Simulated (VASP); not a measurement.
# ZnCd7S8 (P3m1) in VASP: single point with PBEsol

Aim: the single point of ZnCd7S8 with PBEsol.

Program: VASP 6.6.1. These are calculated values, not measurements. Logs are shortened: lines on timing, memory, paths and dates and some standing lists are left out, and cuts for length are marked.

## 1. The cell of the first run

It takes space group P3m1 (No. 156, trigonal). Conventional cell: a = 8.159 Å, b = 8.159 Å, c = 6.646 Å, α = 90.00°, β = 90.00°, γ = 120.00°. Zn (site symmetry 3m) has 4 S at 2.34 to 2.35 Å within 3.1 Å. Cd (site symmetry m) has 4 S at 2.51 to 2.54 Å within 3.3 Å. Cd (site symmetry m) has 4 S at 2.51 to 2.53 Å within 3.3 Å. Cd (site symmetry 3m) has 4 S at 2.50 to 2.52 Å within 3.3 Å. Within 3.1 Å of S (site symmetry 3m) lie 1 Zn at 2.34 Å and 3 Cd at 2.52 Å. Within 3.3 Å of S (site symmetry m) lie 4 Cd at 2.50 to 2.52 Å. S (site symmetry m) has 1 Zn at 2.35 Å and 3 Cd at 2.53 to 2.54 Å within 3.1 Å. S (site symmetry 3m) has 4 Cd at 2.51 to 2.52 Å within 3.3 Å.

## 2. Single point, PBEsol

Contents of INCAR:

```
SYSTEM = ZnCd7S8
  ALGO = Normal
  EDIFF = 1E-6
  ENCUT = 500
  GGA = PS
  GGA_COMPAT = .False.
  ISIF = 2
  ISMEAR = 0
  LASPH = .True.
  LCHARG = .False.
  LREAL = .False.
  LWAVE = .False.
  NBANDS = 86
  NELM = 120
  PREC = Accurate
  SIGMA = 0.02
```

Contents of KPOINTS:

```
k-points
0
Gamma
  4 6 6
  0 0 0
```

Contents of POSCAR:

```
ZnCd7S8
1.0
    0.0000000000      0.0000000000     -6.6457370848
    4.0792941635      7.0655447502      0.0000000000
    4.0792941635     -7.0655447502      0.0000000000
Zn Cd S
1 7 8
Direct
    0.0015828154      0.1666666667      0.3333333333
    0.0015798820      0.1688323903      0.8344161952
    0.0015798820      0.6655838048      0.3311676097
    0.0015798820      0.6655838048      0.8344161952
    0.4982501581      0.3297391365      0.6594782731
    0.4982501581      0.3297391365      0.1702608635
    0.5032901947      0.8333333333      0.6666666667
    0.4982501581      0.8405217269      0.1702608635
    0.6499018323      0.1666666667      0.3333333333
    0.6222171757      0.1695429985      0.8347714992
    0.6222171757      0.6652285008      0.3304570015
    0.6222171757      0.6652285008      0.8347714992
    0.1180980318      0.3239841758      0.6479683516
    0.1180980318      0.3239841758      0.1760158242
    0.1247894148      0.8333333333      0.6666666667
    0.1180980318      0.8520316484      0.1760158242
```

Potentials or basis: VASP PAW PBE potentials, release 64 (Zn, Cd, S).

On the command line:

```sh
$ cat potpaw_PBE.64/Zn/POTCAR potpaw_PBE.64/Cd/POTCAR potpaw_PBE.64/S/POTCAR > POTCAR
$ mpirun -np 1 vasp_std > vasp.out
```

OUTCAR:

```text
SYSTEM = ZnCd7S8
   EDIFF = 1E-6
   ENCUT = 500
   GGA = PS
   ISIF = 2
   ISMEAR = 0
   LASPH = .True.
   LREAL = .False.
   NELM = 120
   PREC = Accurate

 ion  position               nearest neighbor table
   1  0.002  0.167  0.333-   9 2.34  14 2.35  13 2.35  16 2.35
   2  0.002  0.169  0.834-  15 2.51  10 2.52  14 2.54  13 2.54
   3  0.002  0.666  0.331-  15 2.51  11 2.52  14 2.54  16 2.54
   4  0.002  0.666  0.834-  15 2.51  12 2.52  13 2.54  16 2.54
   5  0.498  0.330  0.659-  10 2.51  12 2.51   9 2.52  13 2.53
   6  0.498  0.330  0.170-  10 2.51  11 2.51   9 2.52  14 2.53
[... 8 lines left out ...]
  15  0.125  0.833  0.667-   4 2.51   3 2.51   2 2.51   7 2.52
  16  0.118  0.852  0.176-   1 2.35   8 2.53   4 2.54   3 2.54

  LATTYP: Found a hexagonal cell.
 ALAT       =     8.1585883270
 C/A-ratio  =     0.8145694841

  Lattice vectors:

 A1 = (   4.0792941635,   7.0655447502,   0.0000000000)
 A2 = (   4.0792941635,  -7.0655447502,   0.0000000000)
 A3 = (   0.0000000000,   0.0000000000,  -6.6457370848)

Analysis of symmetry for initial positions (statically):
=====================================================================
 Subroutine PRICEL returns:
 Original cell was already a primitive cell.

 Routine SETGRP: Setting up the symmetry group for a
 hexagonal supercell.

 Subroutine GETGRP returns: Found  6 space group operations
 (whereof  2 operations were pure point group operations)
 out of a pool of 24 trial point group operations.

The static configuration has the point symmetry C_1h.
 The point group associated with its full space group is C_3v.

Analysis of symmetry for dynamics (positions and initial velocities):
=====================================================================
 Subroutine PRICEL returns:
 Original cell was already a primitive cell.

 Routine SETGRP: Setting up the symmetry group for a
 hexagonal supercell.

 Subroutine GETGRP returns: Found  6 space group operations
 (whereof  2 operations were pure point group operations)
 out of a pool of 24 trial point group operations.

The dynamic configuration has the point symmetry C_1h.
 The point group associated with its full space group is C_3v.

 Subroutine INISYM returns: Found  6 space group operations
 (whereof  2 operations are pure point group operations),
 and found     1 'primitive' translations

----------------------------------------------------------------------------------------

                                     Primitive cell

  volume of cell :     383.0927

  direct lattice vectors                    reciprocal lattice vectors
     0.000000000  0.000000000 -6.645737085     0.000000000  0.000000000 -0.150472399
     4.079294164  7.065544750  0.000000000     0.122570224  0.070765952  0.000000000
     4.079294164 -7.065544750  0.000000000     0.122570224 -0.070765952  0.000000000

  length of vectors
     6.645737085  8.158588327  8.158588327     0.150472399  0.141531904  0.141531904

  position of ions in fractional coordinates (direct lattice)
     0.001582815  0.166666667  0.333333333
     0.001579882  0.168832390  0.834416195
     0.001579882  0.665583805  0.331167610
     0.001579882  0.665583805  0.834416195
     0.498250158  0.329739137  0.659478273
     0.498250158  0.329739137  0.170260863
[... 8 lines left out ...]
     0.124789415  0.833333333  0.666666667
     0.118098032  0.852031648  0.176015824

  ion indices of the primitive-cell ions
   primitive index   ion index
                 1           1
                 2           2
                 3           3
                 4           4
                 5           5
                 6           6
[... 8 lines left out ...]
                15          15
                16          16

----------------------------------------------------------------------------------------

 KPOINTS: k-points

Automatic generation of k-mesh.
 Grid dimensions read from file:
 generate k-points for:    4    6    6

 Generating k-lattice:

  Cartesian coordinates                     Fractional coordinates (reciprocal lattice)
     0.000000000  0.000000000 -0.037618100     0.250000000  0.000000000  0.000000000
     0.020428371  0.011794325  0.000000000     0.000000000  0.166666667  0.000000000
     0.020428371 -0.011794325  0.000000000     0.000000000  0.000000000  0.166666667

  Length of vectors
     0.037618100  0.023588651  0.023588651

  Shift w.r.t. Gamma in fractional coordinates (k-lattice)
     0.000000000  0.000000000  0.000000000

 Subroutine IBZKPT returns following result:
 ===========================================

 Found     24 irreducible k-points:

 Following reciprocal coordinates:
            Coordinates               Weight
  0.000000  0.000000  0.000000      1.000000
  0.250000  0.000000  0.000000      2.000000
  0.500000  0.000000  0.000000      1.000000
  0.000000  0.166667  0.000000      6.000000
  0.250000  0.166667  0.000000      6.000000
  0.250000  0.000000  0.166667      6.000000
[... 16 lines left out ...]
  0.250000  0.333333  0.333333      4.000000
  0.500000  0.333333  0.333333      2.000000
   k-points           NKPTS =     24   k-points in BZ     NKDIM =     24   number of bands    NBANDS=     86
   number of dos      NEDOS =    301   number of ions     NIONS =     16
   total plane-waves  NPLWV = 172800
   dimension x,y,z NGX =    48 NGY =   60 NGZ =   60
   dimension x,y,z NGXF=    96 NGYF=  120 NGZF=  120
   ions per type =               1   7   8
   NGX,Y,Z   is equivalent  to a cutoff of  12.01, 12.23, 12.23 a.u.
   NGXF,Y,Z  is equivalent  to a cutoff of  24.01, 24.45, 24.45 a.u.
 SYSTEM =  ZnCd7S8
   PREC   = accura    normal or accurate (medium, high low for compatibility)
   ISTART =      0    job   : 0-new  1-cont  2-samecut
   ICHARG =      2    charge: 1-file 2-atom 10-const
   ISPIN  =      1    spin polarized calculation?
   LNONCOLLINEAR =      F non collinear calculations
   LSORBIT =      F    spin-orbit coupling
   LASPH  =      T    aspherical Exc in radial PAW
   ENCUT  =  500.0 eV  36.75 Ry    6.06 a.u.  12.12 14.87 14.87*2*pi/ulx,y,z
   NELM   =    120;   NELMIN=  2; NELMDL= -5     # of ELM steps
   EDIFF  = 0.1E-05   stopping-criterion for ELM
   LREAL  =      F    real-space projection
   EDIFFG = 0.1E-04   stopping-criterion for IOM
   NSW    =      0    number of steps for IOM
   IBRION =     -1    ionic relax: 0-MD 1-quasi-New 2-CG
   NFREE  =      0    steps in history (QN), initial steepest desc. (CG)
   ISIF   =      2    stress and relaxation
   ISYM   =      2    0-nonsym 1-usesym 2-fastsym
   POTIM  = 0.5000    time-step for ionic-motion
   TEBEG  =    0.0;   TEEND  =   0.0 temperature during run
   PSTRESS=    0.0 pullay stress
   NELECT =     144.0000    total number of electrons
   NUPDOWN=      -1.0000    fix difference up-down
   EMIN   =  10.00;   EMAX   =-10.00  energy-range for DOS
   EFERMI =   0.00;   METHOD = LEGACY
   ISMEAR =     0;   SIGMA  =   0.02  broadening in eV -4-tet -1-fermi 0-gaus
   EFERMI_NEDOS =   21; number of points for ismear=-14 and -15
   IALGO  =     38    algorithm
   IMIX   =      4    mixing-type and parameters
     AMIX     =   0.40;   BMIX     =  1.00
     AMIX_MAG =   1.60;   BMIX_MAG =  1.00
  volume/ion in A,a.u.               =      23.94       161.58
  Fermi-wavevector in a.u.,A,eV,Ry     =   1.181484  2.232680 18.992422  1.395904
  Thomas-Fermi vector in A             =   2.317756
   LORBIT       =      0    0 simple, 1 ext, 2 COOP (PROOUT), +10 PAW based schemes
   GGA     = PS    functional components
   LHFCALC =     F    Hartree Fock is set to
   AEXX    =    0.0000 exact exchange contribution
   IVDW    =     0    specifies the selected vdW correction
   LEPSILON=     F    determine dielectric tensor
   LRPA    =     F    only Hartree local field effects (RPA)
 non-spin polarized calculation
 Gauss-broadening in eV      SIGMA  =   0.02
  energy-cutoff  :      500.00
  volume of cell :      383.09
 maximum number of plane-waves:      9760
   NGX = 25   NGY = 29   NGZ = 29

 number of electron     144.0000027 magnetization

 Free energy of the ion-electron system (eV)
  ---------------------------------------------------
  ext. energy  EPLUGINS =         0.00000000
  ---------------------------------------------------
  free energy    TOTEN  =       -55.19481424 eV

  energy without entropy =      -55.19481424  energy(sigma->0) =      -55.19481424

 E-fermi :   1.4681     XC(G=0):  -9.4698

 val. band max:        1.3792857439   @ k =   0.0000   0.0000   0.0000
 cond. band min:       2.5465632745   @ k =   0.0000   0.0000   0.0000
 fundamental gap:      1.1672775306
 Fermi energy:         1.4680886981

 k-point     1 :       0.0000    0.0000    0.0000
  band No.  band energies     occupation
      1     -11.1683      2.00000
      2     -10.6994      2.00000
      3     -10.6254      2.00000
      4     -10.6254      2.00000
      5     -10.6238      2.00000
      6     -10.4847      2.00000
[... 76 lines left out ...]
     83       6.3546      0.00000
     84       7.6842      0.00000

 k-point     2 :       0.2500    0.0000    0.0000
  band No.  band energies     occupation
      1     -11.0957      2.00000
      2     -10.7265      2.00000
      3     -10.6388      2.00000
      4     -10.5983      2.00000
      5     -10.5983      2.00000
      6     -10.5063      2.00000
[... 1903 lines left out ...]
     83       6.8527      0.00000
     84       6.8772      0.00000

 k-point    24 :       0.5000    0.3333    0.3333
  band No.  band energies     occupation
      1     -10.8281      2.00000
      2     -10.6697      2.00000
      3     -10.6619      2.00000
      4     -10.6597      2.00000
      5     -10.6564      2.00000
      6     -10.6413      2.00000
[... 76 lines left out ...]
     83       6.6085      0.00000
     84       6.7762      0.00000
 [bands above 84 left out]

------------------------ aborting loop because EDIFF is reached ----------------------------------------

  FORCE on cell =-STRESS in cart. coord.  units (eV):
  Direction    XX          YY          ZZ          XY          YZ          ZX
  --------------------------------------------------------------------------------------
  -------------------------------------------------------------------------------------
  Total        0.9168115      0.9168115      0.9373296      0.0000000     -0.0000000     -0.0000000
  in kB        3.8343062      3.8343062      3.9201174      0.0000000     -0.0000000     -0.0000000
  external PRESSURE =       3.8629099 kB  Pullay stress =       0.0000000 kB

 VOLUME and BASIS-vectors are now :
 -----------------------------------------------------------------------------
  energy-cutoff  :      500.00
  volume of cell :      383.09
      direct lattice vectors                 reciprocal lattice vectors
     0.000000000  0.000000000 -6.645737085     0.000000000  0.000000000 -0.150472399
     4.079294164  7.065544750  0.000000000     0.122570224  0.070765952  0.000000000
     4.079294164 -7.065544750  0.000000000     0.122570224 -0.070765952  0.000000000

 POSITION                                       TOTAL-FORCE (eV/Angst)
 -----------------------------------------------------------------------------------
      2.03965     -1.17759     -0.01052         0.000000      0.000000     -0.001307
      4.09255     -4.70271     -0.01050         0.003635      0.002098     -0.001938
      4.06604      2.36283     -0.01050        -0.003635      0.002098     -0.001938
      6.11894     -1.19289     -0.01050         0.000000     -0.004197     -0.001938
      4.03531     -2.32979     -3.31124        -0.001073      0.000620      0.004619
      2.03965      1.12680     -3.31124         0.000000     -0.001239      0.004619
[... 8 lines left out ...]
      6.11894      1.17759     -0.82932         0.000000      0.000000     -0.000144
      4.19371      4.77642     -0.78485         0.019771      0.011415      0.008913
 -----------------------------------------------------------------------------------
    total drift:                                0.000007     -0.000010     -0.000530

  FREE ENERGIE OF THE ION-ELECTRON SYSTEM (eV)
  ---------------------------------------------------
  free  energy   TOTEN  =       -55.1948142364 eV

  energy  without entropy=      -55.1948142364  energy(sigma->0) =      -55.19481424
```

Wall time 14 min (1 thread of Oxide Virtual Turin-like, shared host); peak memory 0.73 GiB.

Results:

- Free energy: -55.1948 eV
- Pressure: 0.4 GPa
- Largest force: 0.029 eV/Å
- Band gap on the k mesh: 1.17 eV

Forces on the atoms (eV/Å):
```
Zn   0.000  0.000 -0.001
Cd   0.004  0.002 -0.002
Cd  -0.004  0.002 -0.002
Cd   0.000 -0.004 -0.002
Cd  -0.001  0.001  0.005
Cd   0.000 -0.001  0.005
Cd   0.000  0.000 -0.001
Cd   0.001  0.001  0.005
S    0.000  0.000 -0.029
S    0.002  0.001 -0.001
S   -0.002  0.001 -0.001
S    0.000 -0.002 -0.001
S   -0.020  0.011  0.009
S    0.000 -0.023  0.009
S    0.000  0.000  0.000
S    0.020  0.011  0.009
```

Caveat: the PAW data sets were made with another functional, which shifts forces and pressure a little.
